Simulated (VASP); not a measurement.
# TaN in VASP: relaxation of the atoms with r2SCAN

Aim: the relaxation of the atoms of TaN with r2SCAN.

All numbers are computed with VASP 6.6.1; they aren't measurements. Logs are shortened: lines on timing, memory, paths and dates and some standing lists are left out, and cuts for length are marked.

### 1 The cell of the first run

The cell holds a slab with vacuum, 10 atoms: a = 3.109 Å, b = 3.109 Å, c = 26.423 Å, α = 90.00°, β = 90.00°, γ = 120.00°.

### 2 Relaxation of the atoms, r2SCAN

The input, POSCAR:

```
TaN
1.0
    3.1088180372      0.0000000000      0.0000000000
   -1.5544090186      2.6923153960      0.0000000000
    0.0000000000      0.0000000000     26.4225268414
Ta N
5 5
Direct
    0.3333333333      0.6666666667      0.2838487040
    0.0000000000      0.0000000000      0.3799159467
    0.6666666667      0.3333333333      0.4759831893
    0.3333333333      0.6666666667      0.5720504320
    0.0000000000      0.0000000000      0.6681176747
    0.6666666667      0.3333333333      0.3318823253
    0.3333333333      0.6666666667      0.4279495680
    0.0000000000      0.0000000000      0.5240168107
    0.6666666667      0.3333333333      0.6200840533
    0.3333333333      0.6666666667      0.7161512960
```

The input, INCAR.step1:

```
SYSTEM = TaN
PREC     = Accurate       ! precision mode
ENCUT    = 520            ! plane-wave cutoff, eV
ISMEAR   = 0              ! smearing method
SIGMA    = 0.1            ! smearing width, eV
LREAL    = .False.        ! projectors in reciprocal space
LASPH    = .True.         ! aspherical terms in the spheres
NELM     = 80             ! most SCF steps
LDIPOL   = .True.       
IDIPOL   = 3            
DIPOL    = 0.5 0.5 0.500
GGA      = PE             ! functional
ALGO     = Normal         ! electronic algorithm
EDIFF    = 1E-4           ! SCF threshold, eV
LWAVE    = .True.         ! write WAVECAR
LCHARG   = .False.        ! write CHGCAR
KPAR     = 4
```

The input, INCAR.step2:

```
SYSTEM = TaN
PREC     = Accurate       ! precision mode
ENCUT    = 520            ! plane-wave cutoff, eV
EDIFF    = 1E-7           ! SCF threshold, eV
ISMEAR   = 0              ! smearing method
SIGMA    = 0.1            ! smearing width, eV
LREAL    = .False.        ! projectors in reciprocal space
LASPH    = .True.         ! aspherical terms in the spheres
NELM     = 80             ! most SCF steps
ALGO     = Normal         ! electronic algorithm
ISIF     = 2              ! what is computed and relaxed
LWAVE    = .False.        ! write WAVECAR
LCHARG   = .False.        ! write CHGCAR
LDIPOL   = .True.       
IDIPOL   = 3            
DIPOL    = 0.5 0.5 0.500
METAGGA  = R2SCAN         ! meta-GGA
LMIXTAU  = .True.       
IBRION   = 2              ! ionic algorithm
NSW      = 80             ! ionic steps
EDIFFG   = -0.02          ! ionic threshold
ISTART   = 1            
KPAR     = 4
```

The input, KPOINTS:

```
regular mesh
0
Gamma
  12 12 1
  0 0 0
```

Potentials or basis: VASP PAW PBE potentials, release 64 (Ta_pv, N).

The run is started by

```
> cat potpaw_PBE.64/Ta_pv/POTCAR potpaw_PBE.64/N/POTCAR > POTCAR
> cp INCAR.step1 INCAR
> mpirun -np 4 vasp_std > vasp.out
> cp INCAR.step2 INCAR
> mpirun -np 4 vasp_std > vasp.out
```

OUTCAR:

```text
SYSTEM = TaN
   PREC = Accurate
   ENCUT = 520
   EDIFF = 1E-7
   ISMEAR = 0
   LREAL = .False.
   LASPH = .True.
   NELM = 80
   ISIF = 2
   METAGGA = R2SCAN
   IBRION = 2
   NSW = 80
   EDIFFG = -0.02
   ISTART = 1

 ion  position               nearest neighbor table
   1  0.333  0.667  0.284-   6 2.20   6 2.20   6 2.20   2 3.11   2 3.11   2 3.11
   2  0.000  0.000  0.380-   7 2.20   7 2.20   7 2.20   6 2.20   6 2.20   6 2.20   3 3.11   3 3.11
                             3 3.11   1 3.11   1 3.11   1 3.11
   3  0.667  0.333  0.476-   7 2.20   7 2.20   7 2.20   8 2.20   8 2.20   8 2.20   2 3.11   2 3.11
                             2 3.11   4 3.11   4 3.11   4 3.11
   4  0.333  0.667  0.572-   8 2.20   9 2.20   9 2.20   8 2.20   8 2.20   9 2.20   3 3.11   5 3.11
                             3 3.11   5 3.11   5 3.11   3 3.11
   5  0.000  0.000  0.668-  10 2.20  10 2.20  10 2.20   9 2.20   9 2.20   9 2.20   4 3.11   4 3.11
                             4 3.11
   6  0.667  0.333  0.332-   1 2.20   1 2.20   1 2.20   2 2.20   2 2.20   2 2.20
   7  0.333  0.667  0.428-   2 2.20   3 2.20   3 2.20   2 2.20   2 2.20   3 2.20
   8  0.000  0.000  0.524-   4 2.20   4 2.20   4 2.20   3 2.20   3 2.20   3 2.20
   9  0.667  0.333  0.620-   4 2.20   4 2.20   4 2.20   5 2.20   5 2.20   5 2.20
  10  0.333  0.667  0.716-   5 2.20   5 2.20   5 2.20

  LATTYP: Found a hexagonal cell.
 ALAT       =     3.1088180372
 C/A-ratio  =     8.4992194864

  Lattice vectors:

 A1 = (   3.1088180372,   0.0000000000,   0.0000000000)
 A2 = (  -1.5544090186,   2.6923153960,   0.0000000000)
 A3 = (   0.0000000000,   0.0000000000,  26.4225268414)

Analysis of symmetry for initial positions (statically):
=====================================================================
 Subroutine PRICEL returns:
 Original cell was already a primitive cell.

 Routine SETGRP: Setting up the symmetry group for a
 hexagonal supercell.

 Subroutine GETGRP returns: Found  6 space group operations
 (whereof  6 operations were pure point group operations)
 out of a pool of 24 trial point group operations.

The static configuration has the point symmetry C_3v.

Analysis of symmetry for dynamics (positions and initial velocities):
=====================================================================
 Subroutine PRICEL returns:
 Original cell was already a primitive cell.

 Routine SETGRP: Setting up the symmetry group for a
 hexagonal supercell.

 Subroutine GETGRP returns: Found  6 space group operations
 (whereof  6 operations were pure point group operations)
 out of a pool of 24 trial point group operations.

The dynamic configuration has the point symmetry C_3v.

 Subroutine INISYM returns: Found  6 space group operations
 (whereof  6 operations are pure point group operations),
 and found     1 'primitive' translations

----------------------------------------------------------------------------------------

                                     Primitive cell

  volume of cell :     221.1544

  direct lattice vectors                    reciprocal lattice vectors
     3.108818037  0.000000000  0.000000000     0.321665658  0.185713754  0.000000000
    -1.554409019  2.692315396  0.000000000     0.000000000  0.371427509  0.000000000
     0.000000000  0.000000000 26.422526841     0.000000000  0.000000000  0.037846494

  length of vectors
     3.108818037  3.108818037 26.422526841     0.371427509  0.371427509  0.037846494

  position of ions in fractional coordinates (direct lattice)
     0.333333333  0.666666667  0.283848704
     0.000000000  0.000000000  0.379915947
     0.666666667  0.333333333  0.475983189
     0.333333333  0.666666667  0.572050432
     0.000000000  0.000000000  0.668117675
     0.666666667  0.333333333  0.331882325
     0.333333333  0.666666667  0.427949568
     0.000000000  0.000000000  0.524016811
     0.666666667  0.333333333  0.620084053
     0.333333333  0.666666667  0.716151296

  ion indices of the primitive-cell ions
   primitive index   ion index
                 1           1
                 2           2
                 3           3
                 4           4
                 5           5
                 6           6
                 7           7
                 8           8
                 9           9
                10          10

----------------------------------------------------------------------------------------

 KPOINTS: regular mesh

Automatic generation of k-mesh.
 Grid dimensions read from file:
 generate k-points for:   12   12    1

 Generating k-lattice:

  Cartesian coordinates                     Fractional coordinates (reciprocal lattice)
     0.026805472  0.015476146  0.000000000     0.083333333 -0.000000000  0.000000000
     0.000000000  0.030952292  0.000000000     0.000000000  0.083333333  0.000000000
     0.000000000  0.000000000  0.037846494     0.000000000  0.000000000  1.000000000

  Length of vectors
     0.030952292  0.030952292  0.037846494

  Shift w.r.t. Gamma in fractional coordinates (k-lattice)
     0.000000000  0.000000000  0.000000000

 Subroutine IBZKPT returns following result:
 ===========================================

 Found     19 irreducible k-points:

 Following reciprocal coordinates:
            Coordinates               Weight
  0.000000  0.000000  0.000000      1.000000
  0.083333  0.000000  0.000000      6.000000
  0.166667  0.000000  0.000000      6.000000
  0.250000 -0.000000  0.000000      6.000000
  0.333333  0.000000  0.000000      6.000000
  0.416667 -0.000000  0.000000      6.000000
[... 11 lines left out ...]
  0.333333  0.250000  0.000000     12.000000
  0.333333  0.333333  0.000000      2.000000
   k-points           NKPTS =     19   k-points in BZ     NKDIM =     19   number of bands    NBANDS=     48
   number of dos      NEDOS =    301   number of ions     NIONS =     10
   total plane-waves  NPLWV = 115200
   dimension x,y,z NGX =    24 NGY =   24 NGZ =  200
   dimension x,y,z NGXF=    48 NGYF=   48 NGZF=  400
   ions per type =               5   5
   NGX,Y,Z   is equivalent  to a cutoff of  12.83, 12.83, 12.58 a.u.
   NGXF,Y,Z  is equivalent  to a cutoff of  25.67, 25.67, 25.17 a.u.
 SYSTEM =  TaN
   PREC   = accura    normal or accurate (medium, high low for compatibility)
   ISTART =      1    job   : 0-new  1-cont  2-samecut
   ICHARG =      0    charge: 1-file 2-atom 10-const
   ISPIN  =      1    spin polarized calculation?
   LNONCOLLINEAR =      F non collinear calculations
   LSORBIT =      F    spin-orbit coupling
   LASPH  =      T    aspherical Exc in radial PAW
   ENCUT  =  520.0 eV  38.22 Ry    6.18 a.u.   5.78  5.78 49.13*2*pi/ulx,y,z
   NELM   =     80;   NELMIN=  2; NELMDL=  0     # of ELM steps
   EDIFF  = 0.1E-06   stopping-criterion for ELM
   LREAL  =      F    real-space projection
   EDIFFG = -.2E-01   stopping-criterion for IOM
   NSW    =     80    number of steps for IOM
   IBRION =      2    ionic relax: 0-MD 1-quasi-New 2-CG
   NFREE  =      1    steps in history (QN), initial steepest desc. (CG)
   ISIF   =      2    stress and relaxation
   ISYM   =      2    0-nonsym 1-usesym 2-fastsym
   POTIM  = 0.5000    time-step for ionic-motion
   TEBEG  =    0.0;   TEEND  =   0.0 temperature during run
   PSTRESS=    0.0 pullay stress
   NELECT =      80.0000    total number of electrons
   NUPDOWN=      -1.0000    fix difference up-down
   EMIN   =  10.00;   EMAX   =-10.00  energy-range for DOS
   EFERMI =   0.00;   METHOD = LEGACY
   ISMEAR =     0;   SIGMA  =   0.10  broadening in eV -4-tet -1-fermi 0-gaus
   EFERMI_NEDOS =   21; number of points for ismear=-14 and -15
   IALGO  =     38    algorithm
   IMIX   =      4    mixing-type and parameters
     AMIX     =   0.40;   BMIX     =  1.00
     AMIX_MAG =   1.60;   BMIX_MAG =  1.00
  volume/ion in A,a.u.               =      22.12       149.24
  Fermi-wavevector in a.u.,A,eV,Ry     =   1.166468  2.204306 18.512746  1.360648
  Thomas-Fermi vector in A             =   2.302981
   LORBIT       =      0    0 simple, 1 ext, 2 COOP (PROOUT), +10 PAW based schemes
   METAGGA = R2SCAN    functional components
   LHFCALC =     F    Hartree Fock is set to
   AEXX    =    0.0000 exact exchange contribution
   IVDW    =     0    specifies the selected vdW correction
   LEPSILON=     F    determine dielectric tensor
   LRPA    =     F    only Hartree local field effects (RPA)
 conjugate gradient relaxation of ions
 non-spin polarized calculation
 Gauss-broadening in eV      SIGMA  =   0.10
  energy-cutoff  :      520.00
  volume of cell :      221.15
 maximum number of plane-waves:      5977
 NGX is ok and might be reduce to    24

--------------------------------------- Ionic step        1  -------------------------------------------

 number of electron      79.9999994 magnetization

 Free energy of the ion-electron system (eV)
  ---------------------------------------------------
  ext. energy  EPLUGINS =         0.00000000
  ---------------------------------------------------
  free energy    TOTEN  =      -295.26809256 eV

  energy without entropy =     -295.25140978  energy(sigma->0) =     -295.25975117

------------------------ aborting loop because EDIFF is reached ----------------------------------------

  FORCE on cell =-STRESS in cart. coord.  units (eV):
  Direction    XX          YY          ZZ          XY          YZ          ZX
  --------------------------------------------------------------------------------------
  -------------------------------------------------------------------------------------
  Total       -4.1668243     -4.1668243     -5.9510072      0.0000000      0.0000000      0.0000000
  in kB      -30.1870160    -30.1870160    -43.1127247      0.0000000      0.0000000      0.0000000
  external PRESSURE =     -34.4955856 kB  Pullay stress =       0.0000000 kB
[... 113 lines left out ...]
  FREE ENERGIE OF THE ION-ELECTRON SYSTEM (eV)
  ---------------------------------------------------
  free  energy   TOTEN  =      -296.3525598095 eV

  energy  without entropy=     -296.3303568079  energy(sigma->0) =     -296.34145831

 dipolmoment           0.000000      0.000000     -0.009929 electrons x Angstroem

[... ionic steps 4 to 8 ...]

--------------------------------------- Ionic step        9  -------------------------------------------

 number of electron      79.9999994 magnetization

------------------------ aborting loop because EDIFF is reached ----------------------------------------
[... 83 lines left out ...]
--------------------------------------- Ionic step       11  -------------------------------------------

 number of electron      79.9999994 magnetization

 dipolmoment           0.000000      0.000000      0.020888 electrons x Angstroem

 Free energy of the ion-electron system (eV)
  ---------------------------------------------------
  ext. energy  EPLUGINS =         0.00000000
  ---------------------------------------------------
  free energy    TOTEN  =      -296.41853792 eV

  energy without entropy =     -296.39765588  energy(sigma->0) =     -296.40809690

 E-fermi :   1.8180     XC(G=0):  -7.6545

 val. band max:        1.8035447048   @ k =   0.0833   0.0000   0.0000
 cond. band min:       1.8436175399   @ k =   0.1667   0.0000   0.0000
 fundamental gap:      0.0400728351
 Fermi energy:         1.8179826822

 k-point     1 :       0.0000    0.0000    0.0000
  band No.  band energies     occupation
      1     -36.0852      2.00000
      2     -35.8986      2.00000
      3     -35.6628      2.00000
      4     -35.4865      2.00000
      5     -35.4865      2.00000
      6     -35.4244      2.00000
[... 958 lines left out ...]
     47       4.1214      0.00000
     48       4.4455      0.00000

------------------------ aborting loop because EDIFF is reached ----------------------------------------

 vacuum level on the upper side and lower side of the slab       (xc-potential included)         0.195        -0.250

  FORCE on cell =-STRESS in cart. coord.  units (eV):
  Direction    XX          YY          ZZ          XY          YZ          ZX
  --------------------------------------------------------------------------------------
  -------------------------------------------------------------------------------------
  Total       -1.7257036     -1.7257036     -0.1080882     -0.0000000      0.0000000      0.0000000
  in kB      -12.5020488    -12.5020488     -0.7830571     -0.0000000      0.0000000      0.0000000
  external PRESSURE =      -8.5957183 kB  Pullay stress =       0.0000000 kB
[... 25 lines left out ...]
  FREE ENERGIE OF THE ION-ELECTRON SYSTEM (eV)
  ---------------------------------------------------
  free  energy   TOTEN  =      -296.4185379152 eV

  energy  without entropy=     -296.3976558794  energy(sigma->0) =     -296.40809690

 reached required accuracy - stopping structural energy minimisation

 vacuum level on the upper side and lower side of the slab         7.208         6.754
```

It took 48 min on 4 MPI ranks of Intel Xeon 6975P-C (Granite Rapids), shared host; peak memory 0.49 GiB.

Results:

```
Free energy                  : -296.4185 eV
Energy gained by relaxing    : 115.0 meV/atom
Ionic steps                  : 11
Largest force after relaxing : 0.014 eV/Å
Band gap on the k mesh       : zero (bands 40 and 41 overlap by 1.60 eV)
```

Forces on the atoms (eV/Å):
```
Ta   0.000  0.000 -0.002
Ta   0.000  0.000 -0.002
Ta   0.000  0.000  0.004
Ta   0.000  0.000 -0.007
Ta   0.000  0.000 -0.004
N    0.000  0.000  0.003
N    0.000  0.000 -0.010
N    0.000  0.000  0.014
N    0.000  0.000  0.000
N    0.000  0.000  0.003
```

The path:
| step | energy change (eV) | largest force (eV/Å) | pressure (GPa) |
| --- | --- | --- | --- |
| 1 | 0.0000 | 5.8590 | -3.45 |
| 2 | -0.7893 | 3.7500 | 0.49 |
| 3 | -1.0845 | 0.9142 | -1.52 |
| 4 | -1.0846 | 0.9047 | -1.59 |
| 5 | -1.1328 | 0.3653 | -1.25 |
| 6 | -1.1447 | 0.3312 | -0.93 |
| 7 | -1.1496 | 0.1304 | -0.93 |
| 8 | -1.1496 | 0.1277 | -0.93 |
| 9 | -1.1502 | 0.0822 | -0.82 |
| 10 | -1.1503 | 0.0414 | -0.86 |
| 11 | -1.1504 | 0.0144 | -0.86 |

Final structure:
```
Ta N
1.0
     3.10882    0.00000    0.00000
    -1.55441    2.69232    0.00000
     0.00000    0.00000   26.42253
Ta N
5 5
Direct
  0.33333 0.66667 0.28527
  0.00000 0.00000 0.37958
  0.66667 0.33333 0.47544
  0.33333 0.66667 0.57355
  0.00000 0.00000 0.67382
  0.66667 0.33333 0.33170
  0.33333 0.66667 0.42643
  0.00000 0.00000 0.52394
  0.66667 0.33333 0.62252
  0.33333 0.66667 0.70775
```

Levels at points of the mesh, in eV from the Fermi level:
| k point | band 37 | band 38 | band 39 | band 40 | band 41 | band 42 | band 43 | band 44 |
| --- | --- | --- | --- | --- | --- | --- | --- | --- |
| (0.00, 0.00, 0.00) | -1.68 | -1.68 | -1.40 | -0.92 | -0.77 | -0.77 | -0.09 | 0.25 |
| (0.50, 0.00, 0.00) | -2.64 | -0.95 | -0.34 | 0.75 | 1.54 | 1.95 | 2.10 | 2.32 |

Caveat: the PAW data sets were made with another functional, which shifts forces and pressure a little; spin-orbit coupling is left out, which moves the levels of the heavy elements.

The gap in the log of VASP goes by the Fermi energy; the results here count the filled bands.